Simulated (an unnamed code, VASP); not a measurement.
CuO in VASP and in the unnamed code

INCAR

```
SYSTEM = CuO
PREC     = Accurate       ! precision mode
ENCUT    = 520            ! plane-wave cutoff, eV
EDIFF    = 1E-7           ! SCF threshold, eV
ISMEAR   = 0              ! smearing method
SIGMA    = 0.0126         ! smearing width, eV
LREAL    = .FALSE.        ! projectors in reciprocal space
LASPH    = .TRUE.         ! aspherical terms in the spheres
NELM     = 150            ! most SCF steps
ALGO     = Normal         ! electronic algorithm
ISIF     = 2              ! what is computed and relaxed
LWAVE    = .FALSE.        ! write WAVECAR
LCHARG   = .FALSE.        ! write CHGCAR
ISPIN    = 2              ! spin polarisation
MAGMOM   = 1 -1 -1 -1 0 0 0 0 ! initial moments
LORBIT   = 11             ! projections on sites
LMAXMIX  = 4              ! l up to which the mixer works
LDAU     = .TRUE.         ! DFT+U
LDAUTYPE = 1            
LDAUL    = 2 -1           ! shell
LDAUU    = 3.81 0         ! U, eV
LDAUJ    = 0.89 0       
LDAUPRINT= 1            
NBANDS   = 48             ! bands
```

The input KPOINTS:

```
Automatic mesh
0
G
  4 6 4
  0 0 0
```

The input POSCAR:

```
CuO
1.0
   -3.1983835000     -1.7126615900      5.0647480500
   -2.3447462600      1.7126615900      0.0000000000
   -1.4911090300     -1.7126615900     -5.0647480500
Cu O
4 4
Direct
    0.7500000000      0.0000000000      0.7500000000
    0.2500000000      0.0000000000      0.2500000000
    0.7500000000      0.5000000000      0.2500000000
    0.2500000000      0.5000000000      0.7500000000
    0.9160500000      0.4179000000      0.6660500000
    0.4160500000      0.4179000000      0.1660500000
    0.5839500000      0.5821000000      0.8339500000
    0.0839500000      0.5821000000      0.3339500000
```

Input for the unnamed code:

```yaml
crystal:
  lattice:
    - [3.1983835, 1.71266159, -5.06474805]
    - [2.34474626, -1.71266159, 0.0]
    - [1.49110903, 1.71266159, 5.06474805]
  atoms:
    - { symbol: Cu, position: [0.25, 0.0, 0.25], spin: 1.0 }
    - { symbol: Cu, position: [0.75, 0.0, 0.75], spin: -1.0 }
    - { symbol: Cu, position: [0.25, 0.5, 0.75], spin: -1.0 }
    - { symbol: Cu, position: [0.75, 0.5, 0.25], spin: -1.0 }
    - { symbol: O, position: [0.08395, 0.5821, 0.33395] }
    - { symbol: O, position: [0.58395, 0.5821, 0.83395] }
    - { symbol: O, position: [0.41605, 0.4179, 0.16605] }
    - { symbol: O, position: [0.91605, 0.4179, 0.66605] }
kpoints:
  mp_grid: { grid: [4, 6, 4], shift: [0, 0, 0] }
  band_path:
    path:
      - [0.0, 0.0, 0.0]
      - [0.3871692, -0.3871692, 0.3871692]
      - [-0.3871692, -0.6128308, -0.3871692]
      - [-0.5, -0.5, -0.5]
      - [0.0, 0.0, 0.0]
      - [-1.0, -0.5, 0.0]
      - [-0.86635427, -0.63364573, 0.13364573]
      - [-0.13364573, -0.36635427, 0.86635427]
      - [-0.5, 0.0, 0.5]
      - [0.0, 0.0, 0.0]
      - [-0.5, -0.5, 0.5]
    npoints: 6
magnetization:
  spin_polarized: true
scf:
  occupations: { method: gaussian, width: 0.0126 }
  lower_state_search: "off"
  max_iter: 200
hamiltonian:
  pseudopotentials: { kind: paw }
  xc: lda
  hubbard:
    projectors: all-electron-ortho-atomic
    sites: [{ species: Cu, l: d, u: 3.81, j: 0.89 }]
basis:
  ecutwfc: 420
  fft_grid_basis: typed
output:
  forces: true
  stress: true
  eigenvalues: true
  bader: true
  populations: true
  elf: true
  write_potential: true
  volumetric_format: npy
  dos:
    e_range: [-12, 8]
    de: 0.05
    projected: { site_lists: { Cu: [Cu], O: [O] } }
checkpoint:
  read: saved_state
```

Alike in both runs: task single point; functional LDA; k mesh 4 × 6 × 4; occupations gaussian, width 0.0126 eV; collinear spin; Hubbard terms Cu d U = 3.81 eV, J = 0.89 eV.

|  | VASP | unnamed code |
| --- | --- | --- |
| version | VASP 6.6.1 | unnamed code |
| potentials or method | VASP PAW LDA potentials, release 64 (Cu, O) | PAW plane waves |
| plane-wave cutoff (eV) | 520 | 420 |
| valence electrons in the cell | 68 | 100 |

```tsv
	VASP	unnamed code	unnamed code less VASP
pressure (GPa)	-11.3	-8.7	+2.58
rms of the force components (eV/Å)	0.151	0.141	-0.0099
net moment per atom (μB)	0.22	0.00	-0.223
size of the moment on the site where the two differ most (μB)	0.02	0.15	+0.135
```

The net moments are unlike, so the other rows may belong to different states. LDA's correlation is that of Perdew and Zunger in VASP and of Perdew and Wang (1992) in the unnamed code. Site moments also hang on the region over which each program counts them. The programs project onto different local orbitals, so the same U acts differently, and such runs can settle in different states. VASP's potentials hold 68 valence electrons a cell and the unnamed code's 100, so a difference there can come from the potentials and not from the codes. The unnamed code's warnings: seeded moment not kept, stability check not made.

The k mesh is coarse, so the values compare programs but aren't converged.
